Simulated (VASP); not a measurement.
# S (Fddd) in VASP: notebook, part 2 of 3

VASP 6.6.1. Earlier steps stand in the parts before.

## (3) Single point, r2SCAN

This run uses another cell than the first one, of 27.38 Å³/atom.

File POSCAR:

```
S
1.0
    0.0000000000      6.5798070820     12.4080183895
    5.3666755255      0.0000000000     12.4080183895
    5.3666755255      6.5798070820      0.0000000000
S
32
Direct
    0.0775517624      0.2686343879      0.2696219014
    0.3841919483      0.2696219014      0.2686343879
    0.2696219014      0.3841919483      0.0775517624
    0.2686343879      0.0775517624      0.3841919483
    0.1724482376      0.9813656121      0.9803780986
    0.8658080517      0.9803780986      0.9813656121
    0.9803780986      0.8658080517      0.1724482376
    0.9813656121      0.1724482376      0.8658080517
    0.3200002098      0.4382984093      0.3894203630
    0.8522810179      0.3894203630      0.4382984093
    0.3894203630      0.8522810179      0.3200002098
    0.4382984093      0.3200002098      0.8522810179
    0.9299997902      0.8117015907      0.8605796370
    0.3977189821      0.8605796370      0.8117015907
    0.8605796370      0.3977189821      0.9299997902
    0.8117015907      0.9299997902      0.3977189821
    0.5131530177      0.3896674638      0.2922731650
    0.8049063535      0.2922731650      0.3896674638
    0.2922731650      0.8049063535      0.5131530177
    0.3896674638      0.5131530177      0.8049063535
    0.7368469823      0.8603325362      0.9577268350
    0.4450936465      0.9577268350      0.8603325362
    0.9577268350      0.4450936465      0.7368469823
    0.8603325362      0.7368469823      0.4450936465
    0.4491974645      0.5590959502      0.1154229232
    0.8762836621      0.1154229232      0.5590959502
    0.1154229232      0.8762836621      0.4491974645
    0.5590959502      0.4491974645      0.8762836621
    0.8008025355      0.6909040498      0.1345770768
    0.3737163379      0.1345770768      0.6909040498
    0.1345770768      0.3737163379      0.8008025355
    0.6909040498      0.8008025355      0.3737163379
```

File INCAR.step1:

```
PREC = Accurate
ENCUT = 520
ISMEAR = 0
SIGMA = 0.05
LREAL = Auto
LASPH = T
NELM = 100
NBANDS = 118
GGA = PE
ALGO = Normal
EDIFF = 1E-4
LWAVE = T
LCHARG = F
LUSENCCL = F
```

File INCAR.step2:

```
PREC = Accurate
ENCUT = 520
EDIFF = 1E-6
ISMEAR = 0
SIGMA = 0.05
LREAL = Auto
LASPH = T
NELM = 100
ALGO = Normal
ISIF = 2
LWAVE = F
LCHARG = F
METAGGA = R2SCAN
LMIXTAU = T
NBANDS = 118
ISTART = 1
LUSENCCL = F
```

File KPOINTS:

```
regular mesh
0
Gamma
  4 4 4
```

Potentials or basis: VASP PAW PBE potentials, release 64 (S).

Launch:

```sh
$ cat potpaw_PBE.64/S/POTCAR > POTCAR
$ cp INCAR.step1 INCAR
$ mpirun -np 1 vasp_std > vasp.out
$ cp INCAR.step2 INCAR
$ mpirun -np 1 vasp_std > vasp.out
```

OUTCAR:

```text
PREC = Accurate
   ENCUT = 520
   EDIFF = 1E-6
   ISMEAR = 0
   LREAL = Auto
   LASPH = T
   NELM = 100
   ISIF = 2
   METAGGA = R2SCAN
   ISTART = 1

 ion  position               nearest neighbor table
   1  0.078  0.269  0.270-   4 2.05  10 2.06
   2  0.384  0.270  0.269-   3 2.05   9 2.06
   3  0.270  0.384  0.078-   2 2.05  12 2.06
   4  0.269  0.078  0.384-   1 2.05  11 2.06
   5  0.172  0.981  0.980-   8 2.05  14 2.06
   6  0.866  0.980  0.981-   7 2.05  13 2.06
[... 24 lines left out ...]
  31  0.135  0.374  0.801-  23 2.06  30 2.06
  32  0.691  0.801  0.374-  24 2.06  29 2.06

  LATTYP: Found a face centered orthorhombic cell.
 ALAT       =    10.7333510510
 B/A-ratio  =     1.2260489852
 C/A-ratio  =     2.3120492995

  Lattice vectors:

 A1 = (   0.0000000000,   6.5798070820,  12.4080183895)
 A2 = (   5.3666755255,   0.0000000000,  12.4080183895)
 A3 = (   5.3666755255,   6.5798070820,   0.0000000000)

[... 231 lines left out ...]

 val. band max:        1.2011691372   @ k =   0.0000   0.0000   0.0000
 cond. band min:       3.7042321981   @ k =   0.0000   0.5000   0.5000
 fundamental gap:      2.5030630609
 Fermi energy:         1.4410876107

 k-point     1 :       0.0000    0.0000    0.0000
  band No.  band energies     occupation
      1     -15.8730      2.00000
      2     -15.7352      2.00000
      3     -15.7297      2.00000
      4     -15.7171      2.00000
      5     -14.9989      2.00000
      6     -14.9407      2.00000
[... 1987 lines left out ...]
    107       4.7346      0.00000
    108       4.7346      0.00000
 [bands above 108 left out]

------------------------ aborting loop because EDIFF is reached ----------------------------------------

  FORCE on cell =-STRESS in cart. coord.  units (eV):
  Direction    XX          YY          ZZ          XY          YZ          ZX
  --------------------------------------------------------------------------------------
  -------------------------------------------------------------------------------------
  Total       -1.7992343     -2.1040229     -2.3645293      0.0000000      0.0000000      0.0000000
  in kB       -3.2896325     -3.8468931     -4.3231904      0.0000000      0.0000000      0.0000000
  external PRESSURE =      -3.8199053 kB  Pullay stress =       0.0000000 kB

 VOLUME and BASIS-vectors are now :
 -----------------------------------------------------------------------------
  energy-cutoff  :      520.00
  volume of cell :      876.30
      direct lattice vectors                 reciprocal lattice vectors
     0.000000000  6.579807082 12.408018390    -0.093167548  0.075990070  0.040296523
     5.366675525  0.000000000 12.408018390     0.093167548 -0.075990070  0.040296523
     5.366675525  6.579807082  0.000000000     0.093167548  0.075990070 -0.040296523

 POSITION                                       TOTAL-FORCE (eV/Angst)
 -----------------------------------------------------------------------------------
      2.88865      2.28434      4.29548         0.054753      0.087200     -0.060475
      2.88865      4.29547      8.11253         0.054753     -0.087200      0.060475
      2.47803      2.28434      8.11253        -0.054753      0.087200      0.060475
      2.47803      4.29547      4.29548        -0.054753     -0.087200     -0.060475
     10.52804      7.58537     14.31654        -0.054753     -0.087200      0.060475
     10.52804     12.15405     22.90751        -0.054753      0.087200     -0.060475
[... 24 lines left out ...]
      6.30326      6.15462      6.30691        -0.090506     -0.039030     -0.063659
      6.30326      7.00500     18.50912        -0.090506      0.039030      0.063659
 -----------------------------------------------------------------------------------
    total drift:                                0.000000      0.000000      0.000000

  FREE ENERGIE OF THE ION-ELECTRON SYSTEM (eV)
  ---------------------------------------------------
  free  energy   TOTEN  =      -257.0626680162 eV

  energy  without entropy=     -257.0626680162  energy(sigma->0) =     -257.06266802
```

OSZICAR.step1:

```text
N       E                     dE             d eps       ncg     rms          rms(c)
DAV:   1     0.126690820626E+04    0.12669E+04   -0.80302E+04  4248   0.137E+03
DAV:   2    -0.851819758418E-01   -0.12670E+04   -0.12228E+04  5402   0.248E+02
DAV:   3    -0.128403855929E+03   -0.12832E+03   -0.12673E+03  4936   0.869E+01
DAV:   4    -0.132634696974E+03   -0.42308E+01   -0.41975E+01  5672   0.163E+01
DAV:   5    -0.132777528547E+03   -0.14283E+00   -0.14255E+00  6088   0.306E+00    0.629E+01
DAV:   6    -0.132037349203E+03    0.74018E+00   -0.51153E-01  5048   0.168E+00    0.381E+01
DAV:   7    -0.131767489872E+03    0.26986E+00   -0.94285E-01  5312   0.222E+00    0.857E-01
DAV:   8    -0.131768738188E+03   -0.12483E-02   -0.63712E-02  5072   0.666E-01    0.621E-01
DAV:   9    -0.131769760713E+03   -0.10225E-02   -0.53932E-03  5648   0.169E-01    0.286E-01
DAV:  10    -0.131770676240E+03   -0.91553E-03   -0.84667E-04  5032   0.831E-02    0.716E-02
DAV:  11    -0.131770807576E+03   -0.13134E-03   -0.10478E-04  3304   0.288E-02    0.384E-02
DAV:  12    -0.131770864903E+03   -0.57328E-04   -0.51368E-05  3120   0.214E-02
   1 F= -.13177086E+03 E0= -.13177086E+03  d E =-.465251E-13
```

Run time: 11 min. Hardware: 1 × NVIDIA H100 80GB with 1 thread of Intel Xeon Platinum 8481C at 2.70GHz (Sapphire Rapids), shared host; peak memory 2.7 GiB.

What came out:

| Property | Result |
| --- | --- |
| Free energy | -257.0627 eV |
| Pressure | -0.4 GPa |
| Largest force | 0.120 eV/Å |
| Band gap on the k mesh | 2.50 eV (least direct gap 2.63 eV) |

Forces on the atoms (eV/Å):
```
S    0.055  0.087 -0.060
S    0.055 -0.087  0.060
S   -0.055  0.087  0.060
S   -0.055 -0.087 -0.060
S   -0.055 -0.087  0.060
S   -0.055  0.087 -0.060
S    0.055 -0.087 -0.060
S    0.055  0.087  0.060
S   -0.115  0.013  0.025
S   -0.115 -0.013 -0.025
S    0.115  0.013 -0.025
S    0.115 -0.013  0.025
S    0.115 -0.013 -0.025
S    0.115  0.013  0.025
S   -0.115 -0.013  0.025
S   -0.115  0.013 -0.025
S    0.035 -0.112 -0.028
S    0.035  0.112  0.028
S   -0.035 -0.112  0.028
S   -0.035  0.112 -0.028
S   -0.035  0.112  0.028
S   -0.035 -0.112 -0.028
S    0.035  0.112 -0.028
S    0.035 -0.112  0.028
S   -0.091  0.039 -0.064
S   -0.091 -0.039  0.064
S    0.091  0.039  0.064
S    0.091 -0.039 -0.064
S    0.091 -0.039  0.064
S    0.091  0.039 -0.064
S   -0.091 -0.039 -0.064
S   -0.091  0.039  0.064
```

Levels at points of the mesh, in eV from the valence-band top:
```
           k point  band 94  band 95  band 96  band 97  band 98  band 99
(0.00, 0.00, 0.00)    -0.71    -0.27     0.00     2.63     2.69     2.76
(0.50, 0.00, 0.00)    -0.54    -0.50    -0.19     2.68     2.75     2.78
(0.50, 0.50, 0.00)    -0.77    -0.12    -0.12     2.67     2.67     2.85
(0.50, 0.00, 0.50)    -0.62    -0.31    -0.31     2.60     2.60     2.80
(0.00, 0.50, 0.50)    -0.61    -0.35    -0.35     2.50     2.50     2.67
```

Caveat: the PAW data sets were made with another functional, which shifts forces and pressure a little. A k mesh can miss the band edges.

## (4) Single point, r2SCAN (27.60 Å³/atom)

This run uses another cell than the first one, of 27.60 Å³/atom.

File POSCAR:

```
S
1.0
    0.0000000000      6.6626548249     12.3322690011
    5.3738960001      0.0000000000     12.3322690011
    5.3738960001      6.6626548249      0.0000000000
S
32
Direct
    0.0775042875      0.2695360090      0.2721293917
    0.3808303117      0.2721293917      0.2695360090
    0.2721293917      0.3808303117      0.0775042875
    0.2695360090      0.0775042875      0.3808303117
    0.1724957125      0.9804639910      0.9778706083
    0.8691696883      0.9778706083      0.9804639910
    0.9778706083      0.8691696883      0.1724957125
    0.9804639910      0.1724957125      0.8691696883
    0.3142251049      0.4436977571      0.3882349931
    0.8538421448      0.3882349931      0.4436977571
    0.3882349931      0.8538421448      0.3142251049
    0.4436977571      0.3142251049      0.8538421448
    0.9357748951      0.8063022429      0.8617650069
    0.3961578552      0.8617650069      0.8063022429
    0.8617650069      0.3961578552      0.9357748951
    0.8063022429      0.9357748951      0.3961578552
    0.5063079251      0.3973533757      0.2926047640
    0.8037339353      0.2926047640      0.3973533757
    0.2926047640      0.8037339353      0.5063079251
    0.3973533757      0.5063079251      0.8037339353
    0.7436920749      0.8526466243      0.9573952360
    0.4462660647      0.9573952360      0.8526466243
    0.9573952360      0.4462660647      0.7436920749
    0.8526466243      0.7436920749      0.4462660647
    0.4472093307      0.5622292983      0.1135705389
    0.8769908320      0.1135705389      0.5622292983
    0.1135705389      0.8769908320      0.4472093307
    0.5622292983      0.4472093307      0.8769908320
    0.8027906693      0.6877707017      0.1364294611
    0.3730091680      0.1364294611      0.6877707017
    0.1364294611      0.3730091680      0.8027906693
    0.6877707017      0.8027906693      0.3730091680
```

File INCAR.step1:

```
SYSTEM = S
ALGO = Normal
EDIFF = 1E-4
ENCUT = 520
GGA = PE
ISMEAR = 0
LASPH = .TRUE.
LCHARG = .FALSE.
LREAL = Auto
LUSENCCL = .FALSE.
LWAVE = .TRUE.
NBANDS = 118
NELM = 60
PREC = Accurate
SIGMA = 0.05
```

File INCAR.step2:

```
SYSTEM = S
ALGO = Normal
EDIFF = 1E-6
ENCUT = 520
ISIF = 2
ISMEAR = 0
ISTART = 1
LASPH = .TRUE.
LCHARG = .FALSE.
LMIXTAU = .TRUE.
LREAL = Auto
LUSENCCL = .FALSE.
LWAVE = .FALSE.
METAGGA = R2SCAN
NBANDS = 118
NELM = 60
PREC = Accurate
SIGMA = 0.05
```

File KPOINTS:

```
k-points
0
G
  4 4 4
  0 0 0
```

Potentials or basis: VASP PAW PBE potentials, release 64 (S).

Launch:

```sh
$ cat potpaw_PBE.64/S/POTCAR > POTCAR
$ cp INCAR.step1 INCAR
$ mpirun -np 1 vasp_std > vasp.out
$ cp INCAR.step2 INCAR
$ mpirun -np 1 vasp_std > vasp.out
```

OUTCAR:

```text
SYSTEM = S
   EDIFF = 1E-6
   ENCUT = 520
   ISIF = 2
   ISMEAR = 0
   ISTART = 1
   LASPH = .TRUE.
   LREAL = Auto
   METAGGA = R2SCAN
   NELM = 60
   PREC = Accurate

 ion  position               nearest neighbor table
   1  0.078  0.270  0.272-   4 2.05  10 2.06
   2  0.381  0.272  0.270-   3 2.05   9 2.06
   3  0.272  0.381  0.078-   2 2.05  12 2.06
   4  0.270  0.078  0.381-   1 2.05  11 2.06
   5  0.172  0.980  0.978-   8 2.05  14 2.06
[... 2280 lines left out ...]
  -------------------------------------------------------------------------------------
  Total       -1.7529607     -2.2651995     -2.4232319      0.0000000      0.0000000      0.0000000
  in kB       -3.1803374     -4.1096751     -4.3963879      0.0000000      0.0000000      0.0000000
  external PRESSURE =      -3.8954668 kB  Pullay stress =       0.0000000 kB

 VOLUME and BASIS-vectors are now :
 -----------------------------------------------------------------------------
  energy-cutoff  :      520.00
  volume of cell :      883.10
      direct lattice vectors                 reciprocal lattice vectors
     0.000000000  6.662654825 12.332269001    -0.093042366  0.075045160  0.040544039
     5.373896000  0.000000000 12.332269001     0.093042366 -0.075045160  0.040544039
     5.373896000  6.662654825  0.000000000     0.093042366  0.075045160 -0.040544039

 POSITION                                       TOTAL-FORCE (eV/Angst)
 -----------------------------------------------------------------------------------
      2.91085      2.32949      4.27979         0.027268      0.076706     -0.065178
      2.91085      4.33317      8.05247         0.027268     -0.076706      0.065178
      2.46304      2.32949      8.05247        -0.027268      0.076706      0.065178
      2.46304      4.33317      4.27979        -0.027268     -0.076706     -0.065178
     10.52389      7.66449     14.21861        -0.027268     -0.076706      0.065178
     10.52389     12.32347     22.77820        -0.027268      0.076706     -0.065178
[... 24 lines left out ...]
      6.31863      6.25770      6.28253        -0.071661     -0.032397     -0.064272
      6.31863      7.06761     18.38200        -0.071661      0.032397      0.064272
 -----------------------------------------------------------------------------------
    total drift:                                0.000004      0.000003      0.000006

  FREE ENERGIE OF THE ION-ELECTRON SYSTEM (eV)
  ---------------------------------------------------
  free  energy   TOTEN  =      -257.0578915359 eV

  energy  without entropy=     -257.0578915359  energy(sigma->0) =     -257.05789154
```

It took 12 min on 1 × NVIDIA H100 80GB with 1 thread of Intel Xeon Platinum 8481C at 2.70GHz (Sapphire Rapids), shared host; peak memory 2.6 GiB.

What came out:

| Property | Result |
| --- | --- |
| Free energy | -257.0579 eV |
| Pressure | -0.4 GPa |
| Largest force | 0.104 eV/Å |
| Band gap on the k mesh | 2.52 eV (least direct gap 2.66 eV) |

Forces in eV/Å, atoms in the order of the input:
```
S    0.027  0.077 -0.065
S    0.027 -0.077  0.065
S   -0.027  0.077  0.065
S   -0.027 -0.077 -0.065
S   -0.027 -0.077  0.065
S   -0.027  0.077 -0.065
S    0.027 -0.077 -0.065
S    0.027  0.077  0.065
S   -0.095  0.003  0.029
S   -0.095 -0.003 -0.029
S    0.095  0.003 -0.029
S    0.095 -0.003  0.029
S    0.095 -0.003 -0.029
S    0.095  0.003  0.029
S   -0.095 -0.003  0.029
S   -0.095  0.003 -0.029
S   -0.003 -0.098 -0.036
S   -0.003  0.098  0.036
S    0.003 -0.098  0.036
S    0.003  0.098 -0.036
S    0.003  0.098  0.036
S    0.003 -0.098 -0.036
S   -0.003  0.098 -0.036
S   -0.003 -0.098  0.036
S   -0.072  0.032 -0.064
S   -0.072 -0.032  0.064
S    0.072  0.032  0.064
S    0.072 -0.032 -0.064
S    0.072 -0.032  0.064
S    0.072  0.032 -0.064
S   -0.072 -0.032 -0.064
S   -0.072  0.032  0.064
```

Levels at points of the mesh, in eV from the valence-band top:
```
           k point  band 94  band 95  band 96  band 97  band 98  band 99
(0.00, 0.00, 0.00)    -0.69    -0.27     0.00     2.66     2.70     2.74
(0.50, 0.00, 0.00)    -0.54    -0.50    -0.18     2.67     2.74     2.78
(0.50, 0.50, 0.00)    -0.78    -0.11    -0.11     2.69     2.69     2.86
(0.50, 0.00, 0.50)    -0.65    -0.32    -0.32     2.62     2.62     2.78
(0.00, 0.50, 0.50)    -0.61    -0.36    -0.36     2.52     2.52     2.67
```

Caveat: the PAW data sets were made with another functional, which shifts forces and pressure a little. A k mesh can miss the band edges.

(Continued in part 3 of 3.)
